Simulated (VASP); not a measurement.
# TePt2 (Fm-3m) in VASP: relaxation of cell and atoms with PBE

Aim: the relaxation of cell and atoms of TePt2 with PBE.

Program: VASP 6.6.1. These are calculated values, not measurements. Logs are shortened: lines on timing, memory, paths and dates and some standing lists are left out, and cuts for length are marked.

## (1) The cell of the first run

The structure is cubic, space group Fm-3m (No. 225). Conventional cell: a = 6.392 Å, b = 6.392 Å, c = 6.392 Å, α = 90.00°, β = 90.00°, γ = 90.00°. Within 3.6 Å of Te (site symmetry m-3m) lie 8 Pt at 2.77 Å. Within 3.6 Å of Pt (site symmetry -43m) lie 4 Te at 2.77 Å and 6 Pt at 3.20 Å.

The cell was generated, and may not be a known phase.

## (2) Relaxation of cell and atoms, PBE

File INCAR:

```
SYSTEM = TePt2
PREC     = Accurate       ! precision mode
ENCUT    = 500            ! plane-wave cutoff, eV
EDIFF    = 1E-7           ! SCF threshold, eV
ISMEAR   = 0              ! smearing method
SIGMA    = 0.2            ! smearing width, eV
LREAL    = .FALSE.        ! projectors in reciprocal space
LASPH    = .TRUE.         ! aspherical terms in the spheres
NELM     = 120            ! most SCF steps
ALGO     = Normal         ! electronic algorithm
ISIF     = 3              ! what is computed and relaxed
LWAVE    = .FALSE.        ! write WAVECAR
LCHARG   = .FALSE.        ! write CHGCAR
GGA      = PE             ! functional
IBRION   = 2              ! ionic algorithm
NSW      = 36             ! ionic steps
EDIFFG   = -0.08          ! ionic threshold
GGA_COMPAT= .FALSE.      
NELMIN   = 4
```

File KPOINTS:

```
regular mesh
0
G
  5 5 5
  0 0 0
```

File POSCAR:

```
TePt2
1.0
    0.0000000000      3.1959751100      3.1959751100
    3.1959751100      0.0000000000      3.1959751100
    3.1959751100      3.1959751100      0.0000000000
Te Pt
1 2
Direct
    0.5000000000      0.5000000000      0.5000000000
    0.7500000000      0.7500000000      0.7500000000
    0.2500000000      0.2500000000      0.2500000000
```

Potentials or basis: VASP PAW PBE potentials, release 64 (Te, Pt).

Command:

```
> cat potpaw_PBE.64/Te/POTCAR potpaw_PBE.64/Pt/POTCAR > POTCAR
> mpirun -np 1 vasp_std > vasp.out
```

OUTCAR:

```text
SYSTEM = TePt2
   PREC = Accurate
   ENCUT = 500
   EDIFF = 1E-7
   ISMEAR = 0
   LREAL = .FALSE.
   LASPH = .TRUE.
   NELM = 120
   ISIF = 3
   GGA = PE
   IBRION = 2
   NSW = 36
   EDIFFG = -0.08
   NELMIN = 4

 ion  position               nearest neighbor table
   1  0.500  0.500  0.500-   3 2.77   3 2.77   3 2.77   2 2.77   3 2.77   2 2.77   2 2.77   2 2.77

   2  0.750  0.750  0.750-   1 2.77   1 2.77   1 2.77   1 2.77   3 3.20   3 3.20   3 3.20   3 3.20
                             3 3.20   3 3.20
   3  0.250  0.250  0.250-   1 2.77   1 2.77   1 2.77   1 2.77   2 3.20   2 3.20   2 3.20   2 3.20
                             2 3.20   2 3.20

  LATTYP: Found a face centered cubic cell.
 ALAT       =     6.3919502200

  Lattice vectors:

 A1 = (   0.0000000000,   3.1959751100,   3.1959751100)
 A2 = (   3.1959751100,   0.0000000000,   3.1959751100)
 A3 = (   3.1959751100,   3.1959751100,   0.0000000000)

Analysis of symmetry for initial positions (statically):
=====================================================================
 Subroutine PRICEL returns:
 Original cell was already a primitive cell.

 Routine SETGRP: Setting up the symmetry group for a
 face centered cubic supercell.

 Subroutine GETGRP returns: Found 48 space group operations
 (whereof 48 operations were pure point group operations)
 out of a pool of 48 trial point group operations.

The static configuration has the point symmetry O_h .

Analysis of symmetry for dynamics (positions and initial velocities):
=====================================================================
 Subroutine PRICEL returns:
 Original cell was already a primitive cell.

 Routine SETGRP: Setting up the symmetry group for a
 face centered cubic supercell.

 Subroutine GETGRP returns: Found 48 space group operations
 (whereof 48 operations were pure point group operations)
 out of a pool of 48 trial point group operations.

The dynamic configuration has the point symmetry O_h .

 Subroutine INISYM returns: Found 48 space group operations
 (whereof 48 operations are pure point group operations),
 and found     1 'primitive' translations

----------------------------------------------------------------------------------------

                                     Primitive cell

  volume of cell :      65.2890

  direct lattice vectors                    reciprocal lattice vectors
     0.000000000  3.195975110  3.195975110    -0.156446775  0.156446775  0.156446775
     3.195975110  0.000000000  3.195975110     0.156446775 -0.156446775  0.156446775
     3.195975110  3.195975110  0.000000000     0.156446775  0.156446775 -0.156446775

  length of vectors
     4.519791346  4.519791346  4.519791346     0.270973764  0.270973764  0.270973764

  position of ions in fractional coordinates (direct lattice)
     0.500000000  0.500000000  0.500000000
     0.750000000  0.750000000  0.750000000
     0.250000000  0.250000000  0.250000000

  ion indices of the primitive-cell ions
   primitive index   ion index
                 1           1
                 2           2
                 3           3

----------------------------------------------------------------------------------------

 KPOINTS: regular mesh

Automatic generation of k-mesh.
 Grid dimensions read from file:
 generate k-points for:    5    5    5

 Generating k-lattice:

  Cartesian coordinates                     Fractional coordinates (reciprocal lattice)
    -0.031289355  0.031289355  0.031289355     0.200000000  0.000000000  0.000000000
     0.031289355 -0.031289355  0.031289355     0.000000000  0.200000000  0.000000000
     0.031289355  0.031289355 -0.031289355     0.000000000  0.000000000  0.200000000

  Length of vectors
     0.054194753  0.054194753  0.054194753

  Shift w.r.t. Gamma in fractional coordinates (k-lattice)
     0.000000000  0.000000000  0.000000000

 Subroutine IBZKPT returns following result:
 ===========================================

 Found     10 irreducible k-points:

 Following reciprocal coordinates:
            Coordinates               Weight
  0.000000  0.000000  0.000000      1.000000
  0.200000  0.000000  0.000000      8.000000
  0.400000  0.000000  0.000000      8.000000
  0.200000  0.200000  0.000000      6.000000
  0.400000  0.200000  0.000000     24.000000
 -0.400000  0.200000  0.000000     24.000000
 -0.200000  0.200000  0.000000     12.000000
  0.400000  0.400000  0.000000      6.000000
 -0.400000  0.400000  0.000000     12.000000
 -0.400000  0.400000  0.200000     24.000000
   k-points           NKPTS =     10   k-points in BZ     NKDIM =     10   number of bands    NBANDS=     17
   number of dos      NEDOS =    301   number of ions     NIONS =      3
   total plane-waves  NPLWV =  46656
   dimension x,y,z NGX =    36 NGY =   36 NGZ =   36
   dimension x,y,z NGXF=    72 NGYF=   72 NGZF=   72
   ions per type =               1   2
   NGX,Y,Z   is equivalent  to a cutoff of  13.24, 13.24, 13.24 a.u.
   NGXF,Y,Z  is equivalent  to a cutoff of  26.48, 26.48, 26.48 a.u.
 SYSTEM =  TePt2
   PREC   = accura    normal or accurate (medium, high low for compatibility)
   ISTART =      0    job   : 0-new  1-cont  2-samecut
   ICHARG =      2    charge: 1-file 2-atom 10-const
   ISPIN  =      1    spin polarized calculation?
   LNONCOLLINEAR =      F non collinear calculations
   LSORBIT =      F    spin-orbit coupling
   LASPH  =      T    aspherical Exc in radial PAW
   ENCUT  =  500.0 eV  36.75 Ry    6.06 a.u.   8.24  8.24  8.24*2*pi/ulx,y,z
   NELM   =    120;   NELMIN=  4; NELMDL= -5     # of ELM steps
   EDIFF  = 0.1E-06   stopping-criterion for ELM
   LREAL  =      F    real-space projection
   EDIFFG = -.8E-01   stopping-criterion for IOM
   NSW    =     36    number of steps for IOM
   IBRION =      2    ionic relax: 0-MD 1-quasi-New 2-CG
   NFREE  =      1    steps in history (QN), initial steepest desc. (CG)
   ISIF   =      3    stress and relaxation
   ISYM   =      2    0-nonsym 1-usesym 2-fastsym
   POTIM  = 0.5000    time-step for ionic-motion
   TEBEG  =    0.0;   TEEND  =   0.0 temperature during run
   PSTRESS=    0.0 pullay stress
   NELECT =      26.0000    total number of electrons
   NUPDOWN=      -1.0000    fix difference up-down
   EMIN   =  10.00;   EMAX   =-10.00  energy-range for DOS
   EFERMI =   0.00;   METHOD = LEGACY
   ISMEAR =     0;   SIGMA  =   0.20  broadening in eV -4-tet -1-fermi 0-gaus
   EFERMI_NEDOS =   21; number of points for ismear=-14 and -15
   IALGO  =     38    algorithm
   IMIX   =      4    mixing-type and parameters
     AMIX     =   0.40;   BMIX     =  1.00
     AMIX_MAG =   1.60;   BMIX_MAG =  1.00
  volume/ion in A,a.u.               =      21.76       146.86
  Fermi-wavevector in a.u.,A,eV,Ry     =   1.204442  2.276065 19.737707  1.450681
  Thomas-Fermi vector in A             =   2.340167
   LORBIT       =      0    0 simple, 1 ext, 2 COOP (PROOUT), +10 PAW based schemes
   GGA     = PE    functional components
   LHFCALC =     F    Hartree Fock is set to
   AEXX    =    0.0000 exact exchange contribution
   IVDW    =     0    specifies the selected vdW correction
   LEPSILON=     F    determine dielectric tensor
   LRPA    =     F    only Hartree local field effects (RPA)
 conjugate gradient relaxation of ions
 non-spin polarized calculation
 Gauss-broadening in eV      SIGMA  =   0.20
  energy-cutoff  :      500.00
  volume of cell :       65.29
 maximum number of plane-waves:      1669
 NGX is ok and might be reduce to    36

--------------------------------------- Ionic step        1  -------------------------------------------

 number of electron      26.0000001 magnetization

 Free energy of the ion-electron system (eV)
  ---------------------------------------------------
  ext. energy  EPLUGINS =         0.00000000
  ---------------------------------------------------
  free energy    TOTEN  =       -14.96706774 eV

  energy without entropy =      -14.91350656  energy(sigma->0) =      -14.94028715

------------------------ aborting loop because EDIFF is reached ----------------------------------------

  FORCE on cell =-STRESS in cart. coord.  units (eV):
  Direction    XX          YY          ZZ          XY          YZ          ZX
  --------------------------------------------------------------------------------------
  -------------------------------------------------------------------------------------
  Total       -2.0464899     -2.0464899     -2.0464899      0.0000000      0.0000000      0.0000000
  in kB      -50.2203829    -50.2203829    -50.2203829      0.0000000      0.0000000      0.0000000
  external PRESSURE =     -50.2203829 kB  Pullay stress =       0.0000000 kB

 VOLUME and BASIS-vectors are now :
 -----------------------------------------------------------------------------
  energy-cutoff  :      500.00
  volume of cell :       65.29
      direct lattice vectors                 reciprocal lattice vectors
     0.000000000  3.195975110  3.195975110    -0.156446775  0.156446775  0.156446775
     3.195975110  0.000000000  3.195975110     0.156446775 -0.156446775  0.156446775
     3.195975110  3.195975110  0.000000000     0.156446775  0.156446775 -0.156446775
[... 38 lines left out ...]
 POSITION                                       TOTAL-FORCE (eV/Angst)
 -----------------------------------------------------------------------------------
      3.09080      3.09080      3.09080         0.000000     -0.000000     -0.000000
      4.63620      4.63620      4.63620        -0.000000     -0.000000     -0.000000
      1.54540      1.54540      1.54540         0.000000      0.000000      0.000000
 -----------------------------------------------------------------------------------
    total drift:                                0.000000      0.000000      0.000000

  FREE ENERGIE OF THE ION-ELECTRON SYSTEM (eV)
  ---------------------------------------------------
  free  energy   TOTEN  =       -14.9308091997 eV

  energy  without entropy=      -14.8801937139  energy(sigma->0) =      -14.90550146

--------------------------------------- Ionic step        3  -------------------------------------------

 number of electron      25.9999998 magnetization

 Free energy of the ion-electron system (eV)
  ---------------------------------------------------
  ext. energy  EPLUGINS =         0.00000000
  ---------------------------------------------------
  free energy    TOTEN  =       -15.01374124 eV

  energy without entropy =      -14.96149849  energy(sigma->0) =      -14.98761987

 E-fermi :   8.7817     XC(G=0): -11.3290

 val. band max:        8.7573483505   @ k =  -0.2000   0.2000   0.0000
 cond. band min:       9.0924275411   @ k =   0.2000   0.0000   0.0000
 fundamental gap:      0.3350791905
 Fermi energy:         8.7816953255

 k-point     1 :       0.0000    0.0000    0.0000
  band No.  band energies     occupation
      1      -4.9739      2.00000
      2       2.6813      2.00000
      3       2.6813      2.00000
      4       2.6813      2.00000
      5       4.4083      2.00000
      6       4.4083      2.00000
[... 9 lines left out ...]
     16      12.2252      0.00000
     17      12.2252      0.00000
[... 200 lines left out ...]
 POSITION                                       TOTAL-FORCE (eV/Angst)
 -----------------------------------------------------------------------------------
      3.14956      3.14956      3.14956         0.000000      0.000000     -0.000000
      4.72434      4.72434      4.72434        -0.000000     -0.000000     -0.000000
      1.57478      1.57478      1.57478         0.000000      0.000000      0.000000
 -----------------------------------------------------------------------------------
    total drift:                                0.000000      0.000000      0.000000

  FREE ENERGIE OF THE ION-ELECTRON SYSTEM (eV)
  ---------------------------------------------------
  free  energy   TOTEN  =       -15.0137412422 eV

  energy  without entropy=      -14.9614984903  energy(sigma->0) =      -14.98761987

 reached required accuracy - stopping structural energy minimisation
```

Run time: 45 s. Hardware: 1 thread of Intel Xeon 8481C, shared host; peak memory 0.21 GiB.

What came out:

* Free energy: -15.0137 eV
* Relaxed volume: 20.83 Å³/atom
* Relaxed cell: a = 4.454 Å, b = 4.454 Å, c = 4.454 Å, α = 60.00°, β = 60.00°, γ = 60.00°
* Space group after relaxing (to 0.1 Å): Fm-3m (No. 225)
* Energy gained by relaxing: 15.6 meV/atom
* Ionic steps: 3
* Pressure after relaxing: -0.1 GPa
* Band gap on the k mesh: zero (bands 13 and 14 overlap by 2.80 eV)

The path:
| step | energy change (eV) | largest force (eV/Å) | pressure (GPa) | volume (Å³) |
| --- | --- | --- | --- | --- |
| 1 | 0.0000 | 0.0000 | -5.02 | 65.29 |
| 2 | 0.0363 | 0.0000 | 8.31 | 59.05 |
| 3 | -0.0467 | 0.0000 | -0.06 | 62.49 |

Final structure:
```yaml
crystal:
  lattice:
    - [0.00000, 3.14956, 3.14956]
    - [3.14956, 0.00000, 3.14956]
    - [3.14956, 3.14956, 0.00000]
  atoms:
    - { symbol: Te, position: [0.50000, 0.50000, 0.50000] }
    - { symbol: Pt, position: [0.75000, 0.75000, 0.75000] }
    - { symbol: Pt, position: [0.25000, 0.25000, 0.25000] }
```

Levels at points of the mesh, in eV from the Fermi level:
```tsv
k point	band 11	band 12	band 13	band 14	band 15	band 16
(0.00, 0.00, 0.00)	-0.68	-0.68	2.23	2.23	2.23	3.44
```

Caveat: spin-orbit coupling is left out, which moves the levels of the heavy elements.

The gap in the log of VASP goes by the Fermi energy; the results here count the filled bands.